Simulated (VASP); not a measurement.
# CdS in VASP: single point with PBE+D3(BJ)

Aim: the single point of CdS with PBE+D3(BJ).

All numbers are computed with VASP 6.6.1; they aren't measurements. Logs are shortened: lines on timing, memory, paths and dates and some standing lists are left out, and cuts for length are marked.

**1. The cell of the first run**

The cell holds a slab with vacuum, 2 atoms: a = 4.231 Å, b = 4.231 Å, c = 28.000 Å, α = 90.00°, β = 90.00°, γ = 120.00°.

**2. Single point, PBE+D3(BJ)**

Input file POSCAR:

```
CdS
1.0
    4.2308679673      0.0000000000      0.0000000000
   -2.1154339836      3.6640391397      0.0000000000
    0.0000000000      0.0000000000     28.0000000000
Cd S
1 1
Direct
    0.3333333333      0.6666666667      0.5001013074
    0.6666666667      0.3333333333      0.4998986926
```

Input file INCAR.step1:

```
SYSTEM = CdS
ALGO = Normal
DIPOL = 0.5 0.5 0.500
EDIFF = 1E-6
ENCUT = 400
GGA = PE
GGA_COMPAT = .FALSE.
IDIPOL = 3
ISIF = 2
ISMEAR = 0
IVDW = 12
LASPH = .TRUE.
LCHARG = .TRUE.
LDIPOL = .TRUE.
LORBIT = 11
LREAL = .FALSE.
LWAVE = .FALSE.
NBANDS = 16
NEDOS = 2001
NELM = 120
NELMDL = -8
PREC = Accurate
SIGMA = 0.02
```

Input file KPOINTS.step1:

```
k-points
0
G
  9 9 1
  0 0 0
```

Input file INCAR.step2:

```
SYSTEM = CdS
ALGO = Normal
DIPOL = 0.5 0.5 0.500
EDIFF = 1E-6
ENCUT = 400
GGA = PE
GGA_COMPAT = .FALSE.
ICHARG = 11
IDIPOL = 3
ISIF = 2
ISMEAR = -5
IVDW = 12
LASPH = .TRUE.
LCHARG = .FALSE.
LDIPOL = .TRUE.
LORBIT = 10
LREAL = .FALSE.
LWAVE = .FALSE.
NBANDS = 16
NEDOS = 2001
NELM = 120
NELMDL = -8
PREC = Accurate
SIGMA = 0.02
```

Input file KPOINTS.step2:

```
k-points
0
G
  14 14 1
  0 0 0
```

Potentials or basis: VASP PAW PBE potentials, release 64 (Cd, S).

Started as:

```sh
> cat potpaw_PBE.64/Cd/POTCAR potpaw_PBE.64/S/POTCAR > POTCAR
> cp INCAR.step1 INCAR
> cp KPOINTS.step1 KPOINTS
> mpirun -np 1 vasp_std > vasp.out
> cp INCAR.step2 INCAR
> cp KPOINTS.step2 KPOINTS
> mpirun -np 1 vasp_std > vasp.out
```

OUTCAR:

```text
SYSTEM = CdS
   EDIFF = 1E-6
   ENCUT = 400
   GGA = PE
   ICHARG = 11
   ISIF = 2
   ISMEAR = -5
   IVDW = 12
   LASPH = .TRUE.
   LORBIT = 10
   LREAL = .FALSE.
   NELM = 120
   NELMDL = -8
   PREC = Accurate
 IVDW          = 12

 ion  position               nearest neighbor table
   1  0.333  0.667  0.500-   2 2.44   2 2.44   2 2.44
   2  0.667  0.333  0.500-   1 2.44   1 2.44   1 2.44

  LATTYP: Found a hexagonal cell.
 ALAT       =     4.2308679673
 C/A-ratio  =     6.6180273685

  Lattice vectors:

 A1 = (   4.2308679673,   0.0000000000,   0.0000000000)
 A2 = (  -2.1154339836,   3.6640391397,   0.0000000000)
 A3 = (   0.0000000000,   0.0000000000,  28.0000000000)

Analysis of symmetry for initial positions (statically):
=====================================================================
 Subroutine PRICEL returns:
 Original cell was already a primitive cell.

 Routine SETGRP: Setting up the symmetry group for a
 hexagonal supercell.

 Subroutine GETGRP returns: Found  6 space group operations
 (whereof  6 operations were pure point group operations)
 out of a pool of 24 trial point group operations.

The static configuration has the point symmetry C_3v.

Analysis of symmetry for dynamics (positions and initial velocities):
=====================================================================
 Subroutine PRICEL returns:
 Original cell was already a primitive cell.

 Routine SETGRP: Setting up the symmetry group for a
 hexagonal supercell.

 Subroutine GETGRP returns: Found  6 space group operations
 (whereof  6 operations were pure point group operations)
 out of a pool of 24 trial point group operations.

The dynamic configuration has the point symmetry C_3v.

 Subroutine INISYM returns: Found  6 space group operations
 (whereof  6 operations are pure point group operations),
 and found     1 'primitive' translations

----------------------------------------------------------------------------------------

                                     Primitive cell

  volume of cell :     434.0578

  direct lattice vectors                    reciprocal lattice vectors
     4.230867967  0.000000000  0.000000000     0.236358120  0.136461424  0.000000000
[... 93 lines left out ...]
   ISIF   =      2    stress and relaxation
   ISYM   =      2    0-nonsym 1-usesym 2-fastsym
   POTIM  = 0.5000    time-step for ionic-motion
   TEBEG  =    0.0;   TEEND  =   0.0 temperature during run
   PSTRESS=    0.0 pullay stress
   NELECT =      18.0000    total number of electrons
   NUPDOWN=      -1.0000    fix difference up-down
   EMIN   =  10.00;   EMAX   =-10.00  energy-range for DOS
   EFERMI =   0.00;   METHOD = LEGACY
   ISMEAR =    -5;   SIGMA  =   0.02  broadening in eV -4-tet -1-fermi 0-gaus
   EFERMI_NEDOS =   21; number of points for ismear=-14 and -15
   IALGO  =     38    algorithm
   IMIX   =      4    mixing-type and parameters
     AMIX     =   0.40;   BMIX     =  1.00
     AMIX_MAG =   1.60;   BMIX_MAG =  1.00
  volume/ion in A,a.u.               =     217.03      1464.58
  Fermi-wavevector in a.u.,A,eV,Ry     =   0.566652  1.070817  4.368756  0.321095
  Thomas-Fermi vector in A             =   1.605137
   LORBIT       =     10    0 simple, 1 ext, 2 COOP (PROOUT), +10 PAW based schemes
   GGA     = PE    functional components
   LHFCALC =     F    Hartree Fock is set to
   AEXX    =    0.0000 exact exchange contribution
   IVDW    =    12    specifies the selected vdW correction
   LEPSILON=     F    determine dielectric tensor
   LRPA    =     F    only Hartree local field effects (RPA)
 non-spin polarized calculation
 Fermi weights with tetrahedron method with Bloechl corrections
  energy-cutoff  :      400.00
  volume of cell :      434.06
 maximum number of plane-waves:      7926
 NGX is ok and might be reduce to    28

 number of electron      17.9999988 magnetization

 dipolmoment           0.000000      0.000000     -0.001385 electrons x Angstroem

 Free energy of the ion-electron system (eV)
  ---------------------------------------------------
  ext. energy  EPLUGINS =         0.00000000
  ---------------------------------------------------
  free energy    TOTEN  =        -5.64281475 eV

  energy without entropy =       -5.64281475  energy(sigma->0) =       -5.64281475

 E-fermi :  -4.9687     XC(G=0):  -1.4553

 val. band max:       -4.9753005120   @ k =   0.0000   0.0000   0.0000
 cond. band min:      -3.3099133310   @ k =   0.0000   0.0000   0.0000
 fundamental gap:      1.6653871810
 Fermi energy:        -4.9687190513

 k-point     1 :       0.0000    0.0000    0.0000
  band No.  band energies     occupation
      1     -16.6995      2.00000
      2     -12.6848      2.00000
      3     -12.6848      2.00000
      4     -12.1415      2.00000
      5     -12.1415      2.00000
      6     -11.9126      2.00000
[... 433 lines left out ...]
      3     -12.3401      2.00000
      4     -12.2492      2.00000
      5     -12.1828      2.00000
      6     -11.5653      2.00000
[... 8 lines left out ...]
     15       4.0050      0.00000
     16       4.1068      0.00000

------------------------ aborting loop because EDIFF is reached ----------------------------------------

 vacuum level on the upper side and lower side of the slab       (xc-potential included)        -0.019        -0.003

 Edisp (eV)   -0.26160

 E8    (eV) :    -0.1142

  FORCE on cell =-STRESS in cart. coord.  units (eV):
  Direction    XX          YY          ZZ          XY          YZ          ZX
  --------------------------------------------------------------------------------------
  -------------------------------------------------------------------------------------
  Total       0.03822     0.03822    -0.13941     0.00000     0.00000     0.00000
  in kB       0.14109     0.14109    -0.51457     0.00000     0.00000     0.00000
  external pressure =       -0.08 kB  Pullay stress =        0.00 kB

 VOLUME and BASIS-vectors are now :
 -----------------------------------------------------------------------------
  energy-cutoff  :      400.00
  volume of cell :      434.06
      direct lattice vectors                 reciprocal lattice vectors
     4.230867967  0.000000000  0.000000000     0.236358120  0.136461424  0.000000000
    -2.115433984  3.664039140  0.000000000     0.000000000  0.272922849  0.000000000
     0.000000000  0.000000000 28.000000000     0.000000000  0.000000000  0.035714286

 POSITION                                       TOTAL-FORCE (eV/Angst)
 -----------------------------------------------------------------------------------
     -0.00000      2.44269     14.00284        -0.000000      0.000000     -0.000723
      2.11543      1.22135     13.99716         0.000000      0.000000      0.000723
 -----------------------------------------------------------------------------------
    total drift:                                0.003264     -0.001884      0.000103

  FREE ENERGIE OF THE ION-ELECTRON SYSTEM (eV)
  ---------------------------------------------------
  free  energy   TOTEN  =        -5.9044156112 eV

  energy  without entropy=       -5.9044156112  energy(sigma->0) =       -5.90441561

 vacuum level on the upper side and lower side of the slab         0.752         0.768

 total charge

# of ion       s       p       d       tot
------------------------------------------
    1        0.456   0.304   9.549  10.309
    2        1.316   2.400   0.000   3.716
--------------------------------------------------
tot          1.772   2.704   9.549  14.025
```

OUTCAR.step1:

```text
SYSTEM = CdS
   EDIFF = 1E-6
   ENCUT = 400
   GGA = PE
   ISIF = 2
   ISMEAR = 0
   IVDW = 12
   LASPH = .TRUE.
   LORBIT = 11
   LREAL = .FALSE.
   NELM = 120
   NELMDL = -8
[... 449 lines left out ...]

  FREE ENERGIE OF THE ION-ELECTRON SYSTEM (eV)
  ---------------------------------------------------
  free  energy   TOTEN  =        -5.9037462210 eV

  energy  without entropy=       -5.9037462210  energy(sigma->0) =       -5.90374622

 vacuum level on the upper side and lower side of the slab         0.752         0.769

 total charge

# of ion       s       p       d       tot
------------------------------------------
    1        0.456   0.304   9.549  10.309
    2        1.316   2.400   0.000   3.716
--------------------------------------------------
tot          1.772   2.704   9.549  14.025
```

OSZICAR.step1:

```text
N       E                     dE             d eps       ncg     rms          rms(c)
DAV:   1     0.146996865166E+03    0.14700E+03   -0.44404E+03   384   0.603E+02
DAV:   2     0.103413483657E+02   -0.13666E+03   -0.12540E+03   552   0.160E+02
DAV:   3    -0.605599386439E+01   -0.16397E+02   -0.16303E+02   416   0.753E+01
[... 17 lines left out ...]
DAV:  21    -0.564213417150E+01   -0.50045E-05   -0.41146E-08   368   0.751E-04    0.428E-04
DAV:  22    -0.564214252502E+01   -0.83535E-05   -0.31504E-07   392   0.157E-03    0.234E-04
DAV:  23    -0.564214352526E+01   -0.10002E-05   -0.92871E-09   368   0.434E-04    0.170E-04
DAV:  24    -0.564214510182E+01   -0.15766E-05   -0.37841E-08   352   0.695E-04    0.799E-05
DAV:  25    -0.564214535830E+01   -0.25648E-06   -0.34709E-09   344   0.288E-04
   1 F= -.59037462E+01 E0= -.59037462E+01  d E =-.297873E-12
```

Run time: 2.9 min. Hardware: 1 thread of Intel Xeon 8481C, shared host; peak memory 0.41 GiB.

Results:

```
Valence electrons inside the program's atomic spheres : Cd 10.31; S 3.72
Dispersion energy per atom                            : -0.131 eV
```
